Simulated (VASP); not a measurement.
# Rb (P6/mmm) in VASP: a series of runs

Rb is run at these levels: BLYP; tasks: single point.

Program: VASP 6.6.1. These are calculated values, not measurements. Logs are shortened: lines on timing, memory, paths and dates and some standing lists are left out, and cuts for length are marked.

## 1. The cell of the first run

It takes space group P6/mmm (No. 191, hexagonal). Conventional cell: a = 8.434 Å, b = 8.434 Å, c = 5.068 Å, α = 90.00°, β = 90.00°, γ = 120.00°.

This isn't the form of Rb at room conditions, which is bcc.

## 2. Single point, BLYP (104.05 Å³/atom)

INCAR

```
PREC = Accurate
ENCUT = 520
EDIFF = 1E-7
ISMEAR = -1
SIGMA = 0.1
LREAL = False
LASPH = True
NELM = 100
ALGO = Normal
ISIF = 2
LWAVE = False
LCHARG = False
GGA = B5
ALDAX = 1.0
AGGAX = 1.0
AGGAC = 1.0
ALDAC = 0.0
NBANDS = 20
```

KPOINTS

```
Automatic mesh
0
Gamma
  6 6 9
```

POSCAR

```
Rb
1.0
    8.4335123370      0.0000000000      0.0000000000
   -4.2167561685      7.3036359269      0.0000000000
    0.0000000000      0.0000000000      5.0677135432
Rb
3
Direct
    1.0000000000      0.0000000000      1.0000000000
    0.3333333333      0.6666666667      0.5000000000
    0.6666666667      0.3333333333      0.5000000000
```

Potentials or basis: VASP PAW PBE potentials, release 64 (Rb_sv).

Command:

```sh
$ cat potpaw_PBE.64/Rb_sv/POTCAR > POTCAR
$ mpirun -np 1 vasp_std > vasp.out
```

OUTCAR:

```text
PREC = Accurate
   ENCUT = 520
   EDIFF = 1E-7
   ISMEAR = -1
   LREAL = False
   LASPH = True
   NELM = 100
   ISIF = 2
   GGA = B5

 ion  position               nearest neighbor table
   1  0.000  0.000  0.000-   2 5.49   3 5.49   2 5.49   3 5.49   2 5.49   2 5.49   3 5.49   3 5.49
                             3 5.49   3 5.49   2 5.49   2 5.49
   2  0.333  0.667  0.500-   3 4.87   3 4.87   3 4.87   1 5.49   1 5.49   1 5.49   1 5.49   1 5.49
                             1 5.49
   3  0.667  0.333  0.500-   2 4.87   2 4.87   2 4.87   1 5.49   1 5.49   1 5.49   1 5.49   1 5.49
                             1 5.49

  LATTYP: Found a hexagonal cell.
 ALAT       =     8.4335123370
 C/A-ratio  =     0.6009018948

  Lattice vectors:

 A1 = (   8.4335123370,   0.0000000000,   0.0000000000)
 A2 = (  -4.2167561685,   7.3036359269,   0.0000000000)
 A3 = (   0.0000000000,   0.0000000000,   5.0677135432)

Analysis of symmetry for initial positions (statically):
=====================================================================
 Subroutine PRICEL returns:
 Original cell was already a primitive cell.

 Routine SETGRP: Setting up the symmetry group for a
 hexagonal supercell.

 Subroutine GETGRP returns: Found 24 space group operations
 (whereof 24 operations were pure point group operations)
 out of a pool of 24 trial point group operations.

The static configuration has the point symmetry D_6h.

Analysis of symmetry for dynamics (positions and initial velocities):
=====================================================================
 Subroutine PRICEL returns:
 Original cell was already a primitive cell.

 Routine SETGRP: Setting up the symmetry group for a
 hexagonal supercell.

 Subroutine GETGRP returns: Found 24 space group operations
 (whereof 24 operations were pure point group operations)
 out of a pool of 24 trial point group operations.

The dynamic configuration has the point symmetry D_6h.

 Subroutine INISYM returns: Found 24 space group operations
 (whereof 24 operations are pure point group operations),
 and found     1 'primitive' translations

----------------------------------------------------------------------------------------

                                     Primitive cell

  volume of cell :     312.1474

  direct lattice vectors                    reciprocal lattice vectors
     8.433512337  0.000000000  0.000000000     0.118574558  0.068459053  0.000000000
[... 86 lines left out ...]
   ENCUT  =  520.0 eV  38.22 Ry    6.18 a.u.  15.68 15.68  9.42*2*pi/ulx,y,z
   NELM   =    100;   NELMIN=  2; NELMDL= -5     # of ELM steps
   EDIFF  = 0.1E-06   stopping-criterion for ELM
   LREAL  =      F    real-space projection
   EDIFFG = 0.1E-05   stopping-criterion for IOM
   NSW    =      0    number of steps for IOM
   IBRION =     -1    ionic relax: 0-MD 1-quasi-New 2-CG
   NFREE  =      0    steps in history (QN), initial steepest desc. (CG)
   ISIF   =      2    stress and relaxation
   ISYM   =      2    0-nonsym 1-usesym 2-fastsym
   POTIM  = 0.5000    time-step for ionic-motion
   TEBEG  =    0.0;   TEEND  =   0.0 temperature during run
   PSTRESS=    0.0 pullay stress
   NELECT =      27.0000    total number of electrons
   NUPDOWN=      -1.0000    fix difference up-down
   EMIN   =  10.00;   EMAX   =-10.00  energy-range for DOS
   EFERMI =   0.00;   METHOD = LEGACY
   ISMEAR =    -1;   SIGMA  =   0.10  broadening in eV -4-tet -1-fermi 0-gaus
   EFERMI_NEDOS =   21; number of points for ismear=-14 and -15
   IALGO  =     38    algorithm
   IMIX   =      4    mixing-type and parameters
     AMIX     =   0.40;   BMIX     =  1.00
     AMIX_MAG =   1.60;   BMIX_MAG =  1.00
  volume/ion in A,a.u.               =     104.05       702.16
  Fermi-wavevector in a.u.,A,eV,Ry     =   0.724007  1.368175  7.131989  0.524186
  Thomas-Fermi vector in A             =   1.814368
   LORBIT       =      0    0 simple, 1 ext, 2 COOP (PROOUT), +10 PAW based schemes
   GGA     = B5    functional components
   LHFCALC =     F    Hartree Fock is set to
   AEXX    =    0.0000 exact exchange contribution
   IVDW    =     0    specifies the selected vdW correction
   LEPSILON=     F    determine dielectric tensor
   LRPA    =     F    only Hartree local field effects (RPA)
 non-spin polarized calculation
  energy-cutoff  :      520.00
  volume of cell :      312.15
 maximum number of plane-waves:      8449
 NGX is ok and might be reduce to    64

 number of electron      27.0000000 magnetization

 Free energy of the ion-electron system (eV)
  ---------------------------------------------------
  ext. energy  EPLUGINS =         0.00000000
  ---------------------------------------------------
  free energy    TOTEN  =        -1.82934707 eV

  energy without entropy =       -1.73366541  energy(sigma->0) =       -1.78150624

 E-fermi :   0.1560     XC(G=0):  -4.7459

 val. band max:        0.1515185190   @ k =   0.1667   0.1667   0.0000
 cond. band min:       0.1645572112   @ k =   0.1667   0.1667   0.0000
 fundamental gap:      0.0130386922
 Fermi energy:         0.1560293886

 k-point     1 :       0.0000    0.0000    0.0000
  band No.  band energies     occupation
      1     -28.9311      2.00000
      2     -28.9278      2.00000
      3     -28.9204      2.00000
      4     -13.0879      2.00000
      5     -13.0879      2.00000
      6     -13.0634      2.00000
[... 541 lines left out ...]
     19       2.0119      0.00000
     20       2.6584      0.00000

 [... further k-points ...]

------------------------ aborting loop because EDIFF is reached ----------------------------------------

  FORCE on cell =-STRESS in cart. coord.  units (eV):
  Direction    XX          YY          ZZ          XY          YZ          ZX
  --------------------------------------------------------------------------------------
  -------------------------------------------------------------------------------------
  Total       -0.2729587     -0.2729587     -0.2610921      0.0000000     -0.0000000     -0.0000000
  in kB       -1.4010316     -1.4010316     -1.3401232      0.0000000     -0.0000000     -0.0000000
  external PRESSURE =      -1.3807288 kB  Pullay stress =       0.0000000 kB

 VOLUME and BASIS-vectors are now :
 -----------------------------------------------------------------------------
  energy-cutoff  :      520.00
  volume of cell :      312.15
      direct lattice vectors                 reciprocal lattice vectors
     8.433512337  0.000000000  0.000000000     0.118574558  0.068459053  0.000000000
    -4.216756168  7.303635927  0.000000000     0.000000000  0.136918106  0.000000000
     0.000000000  0.000000000  5.067713543     0.000000000  0.000000000  0.197327649

 POSITION                                       TOTAL-FORCE (eV/Angst)
 -----------------------------------------------------------------------------------
      0.00000      0.00000      0.00000         0.000000     -0.000000      0.000000
     -0.00000      4.86909      2.53386         0.000000     -0.000000      0.000000
      4.21676      2.43455      2.53386        -0.000000      0.000000      0.000000
 -----------------------------------------------------------------------------------
    total drift:                                0.000000     -0.000000      0.000000

  FREE ENERGIE OF THE ION-ELECTRON SYSTEM (eV)
  ---------------------------------------------------
  free  energy   TOTEN  =        -1.8293470730 eV

  energy  without entropy=       -1.7336654099  energy(sigma->0) =       -1.78150624
```

OSZICAR:

```text
N       E                     dE             d eps       ncg     rms          rms(c)
DAV:   1     0.197670755080E+03    0.19767E+03   -0.96492E+03  1416   0.997E+02
DAV:   2     0.203964744395E+02   -0.17727E+03   -0.17439E+03  1804   0.210E+02
DAV:   3    -0.113422662476E+01   -0.21531E+02   -0.21482E+02  2208   0.701E+01
DAV:   4    -0.181300244048E+01   -0.67878E+00   -0.67698E+00  1960   0.135E+01
DAV:   5    -0.183239355696E+01   -0.19391E-01   -0.19389E-01  2012   0.194E+00    0.104E+00
DAV:   6    -0.182894792904E+01    0.34456E-02   -0.94719E-03  1988   0.531E-01    0.624E-01
DAV:   7    -0.182850127216E+01    0.44666E-03   -0.11033E-02  1632   0.546E-01    0.842E-02
DAV:   8    -0.182907717483E+01   -0.57590E-03   -0.10892E-03  1716   0.134E-01    0.226E-02
DAV:   9    -0.182924170558E+01   -0.16453E-03   -0.21840E-04  1736   0.438E-02    0.141E-02
DAV:  10    -0.182934216594E+01   -0.10046E-03   -0.43362E-04  1588   0.583E-02    0.365E-03
DAV:  11    -0.182934464479E+01   -0.24788E-05   -0.12792E-05  2192   0.114E-02    0.239E-03
DAV:  12    -0.182934688565E+01   -0.22409E-05   -0.93004E-06  1612   0.834E-03    0.143E-03
DAV:  13    -0.182934690490E+01   -0.19250E-07   -0.10969E-06  1460   0.299E-03    0.805E-04
DAV:  14    -0.182934703956E+01   -0.13466E-06   -0.29187E-07  1360   0.184E-03    0.207E-04
DAV:  15    -0.182934707298E+01   -0.33415E-07   -0.60817E-08  1372   0.769E-04
   1 F= -.18293471E+01 E0= -.17815062E+01  d E =-.956817E-01
```

Wall time 2.3 min (1 thread of AMD EPYC 9R45 (Zen 5), shared host); peak memory 0.48 GiB.

What came out:

- Free energy: -1.8293 eV
- Pressure: -0.1 GPa
- Band gap on the k mesh: zero (an odd number of electrons rules out a gap without spin polarisation)

Levels at points of the mesh, in eV from the Fermi level:
```tsv
k point	band 9	band 10	band 11	band 12	band 13	band 14	band 15	band 16	band 17	band 18
(0.00, 0.00, 0.00)	-13.20	-13.19	-13.19	-13.18	-1.80	0.98	1.06	1.10	1.10	1.12
(0.50, 0.00, 0.00)	-13.20	-13.20	-13.19	-13.18	-0.97	-0.97	0.17	0.79	2.16	2.29
```

Caveat: the PAW data sets were made with another functional, which shifts forces and pressure a little.

## 3. Single point, BLYP (107.90 Å³/atom)

This run uses another cell than the first one, of 107.90 Å³/atom.

INCAR

```
SYSTEM = Rb
AGGAC = 1.0
AGGAX = 1.0
ALDAC = 0.0
ALDAX = 1.0
ALGO = Normal
EDIFF = 1E-7
ENCUT = 520
GGA = B5
ISIF = 2
ISMEAR = -1
LASPH = .True.
LCHARG = .True.
LELF = .True.
LREAL = .False.
LVHAR = .True.
LWAVE = .False.
NBANDS = 20
NELM = 60
PREC = Accurate
SIGMA = 0.1
```

KPOINTS

```
k-points
0
Gamma
  6 6 9
  0 0 0
```

POSCAR

```
Rb
1.0
    8.5363701855      0.0000000000      0.0000000000
   -4.2681850928      7.3927134368      0.0000000000
    0.0000000000      0.0000000000      5.1295210194
Rb
3
Direct
    1.0000000000      0.0000000000      1.0000000000
    0.3333333333      0.6666666667      0.5000000000
    0.6666666667      0.3333333333      0.5000000000
```

Potentials or basis: VASP PAW PBE potentials, release 64 (Rb_sv).

Command:

```sh
$ cat potpaw_PBE.64/Rb_sv/POTCAR > POTCAR
$ mpirun -np 1 vasp_std > vasp.out
```

OUTCAR:

```text
SYSTEM = Rb
   EDIFF = 1E-7
   ENCUT = 520
   GGA = B5
   ISIF = 2
   ISMEAR = -1
   LASPH = .True.
   LREAL = .False.
   NELM = 60
   PREC = Accurate

 ion  position               nearest neighbor table
   1  0.000  0.000  0.000-   2 5.56   3 5.56   2 5.56   3 5.56   3 5.56   3 5.56   2 5.56   2 5.56
                             3 5.56   3 5.56   2 5.56   2 5.56
   2  0.333  0.667  0.500-   3 4.93   3 4.93   3 4.93   1 5.56   1 5.56   1 5.56   1 5.56   1 5.56
                             1 5.56
   3  0.667  0.333  0.500-   2 4.93   2 4.93   2 4.93   1 5.56   1 5.56   1 5.56   1 5.56   1 5.56
                             1 5.56

  LATTYP: Found a hexagonal cell.
 ALAT       =     8.5363701855
 C/A-ratio  =     0.6009018948

  Lattice vectors:

 A1 = (   8.5363701855,   0.0000000000,   0.0000000000)
 A2 = (  -4.2681850928,   7.3927134368,   0.0000000000)
 A3 = (   0.0000000000,   0.0000000000,   5.1295210194)

Analysis of symmetry for initial positions (statically):
=====================================================================
 Subroutine PRICEL returns:
 Original cell was already a primitive cell.

 Routine SETGRP: Setting up the symmetry group for a
 hexagonal supercell.
[... 168 lines left out ...]

 E-fermi :   0.0840     XC(G=0):  -4.6627

 val. band max:        0.0798511299   @ k =   0.1667   0.1667   0.0000
 cond. band min:       0.0921237099   @ k =   0.1667   0.1667   0.0000
 fundamental gap:      0.0122725800
 Fermi energy:         0.0839668967

 k-point     1 :       0.0000    0.0000    0.0000
  band No.  band energies     occupation
      1     -29.0182      2.00000
      2     -29.0170      2.00000
      3     -29.0150      2.00000
      4     -13.1699      2.00000
      5     -13.1699      2.00000
      6     -13.1555      2.00000
[... 541 lines left out ...]
     19       1.9447      0.00000
     20       2.5534      0.00000

 [... further k-points ...]

------------------------ aborting loop because EDIFF is reached ----------------------------------------

  FORCE on cell =-STRESS in cart. coord.  units (eV):
  Direction    XX          YY          ZZ          XY          YZ          ZX
  --------------------------------------------------------------------------------------
  -------------------------------------------------------------------------------------
  Total       -0.3949494     -0.3949494     -0.3735620      0.0000000     -0.0000000      0.0000000
  in kB       -1.9547812     -1.9547812     -1.8489250      0.0000000     -0.0000000      0.0000000
  external PRESSURE =      -1.9194958 kB  Pullay stress =       0.0000000 kB

 VOLUME and BASIS-vectors are now :
 -----------------------------------------------------------------------------
  energy-cutoff  :      520.00
  volume of cell :      323.71
      direct lattice vectors                 reciprocal lattice vectors
     8.536370185  0.000000000  0.000000000     0.117145810  0.067634165  0.000000000
    -4.268185093  7.392713437  0.000000000     0.000000000  0.135268330  0.000000000
     0.000000000  0.000000000  5.129521019     0.000000000  0.000000000  0.194949976

 POSITION                                       TOTAL-FORCE (eV/Angst)
 -----------------------------------------------------------------------------------
      0.00000      0.00000      0.00000         0.000000      0.000000     -0.000000
     -0.00000      4.92848      2.56476         0.000000     -0.000000     -0.000000
      4.26819      2.46424      2.56476        -0.000000      0.000000      0.000000
 -----------------------------------------------------------------------------------
    total drift:                                0.000000     -0.000000      0.000000

  FREE ENERGIE OF THE ION-ELECTRON SYSTEM (eV)
  ---------------------------------------------------
  free  energy   TOTEN  =        -1.8176477368 eV

  energy  without entropy=       -1.7205277158  energy(sigma->0) =       -1.76908773
```

stdout:

```text
POSCAR found type information on POSCAR Rb
 POSCAR found :  1 types and       3 ions
 scaLAPACK will be used
 -----------------------------------------------------------------------------
|                                                                             |
|                                                                             |
|     You enforced a specific xc type in the INCAR file but a different       |
|     I HOPE YOU KNOW WHAT YOU ARE DOING!                                     |
|                                                                             |
 -----------------------------------------------------------------------------

 LDA part: xc-table for (Slater(with rela. corr.)+VWN5), standard interpolation
 POSCAR, INCAR and KPOINTS ok, starting setup
 FFT: planning ... GRIDC
 FFT: planning ... GRID_SOFT
 FFT: planning ... GRID
 WAVECAR not read
 entering main loop
```

Wall time 2.4 min (1 thread of AMD EPYC 9R45 (Zen 5), shared host); peak memory 0.46 GiB.

What came out:

```yaml
Free_energy: -1.8176 eV
Pressure: -0.2 GPa
Band_gap_on_the_k_mesh: zero (an odd number of electrons rules out a gap without spin polarisation)
```

Caveat: the PAW data sets were made with another functional, which shifts forces and pressure a little.
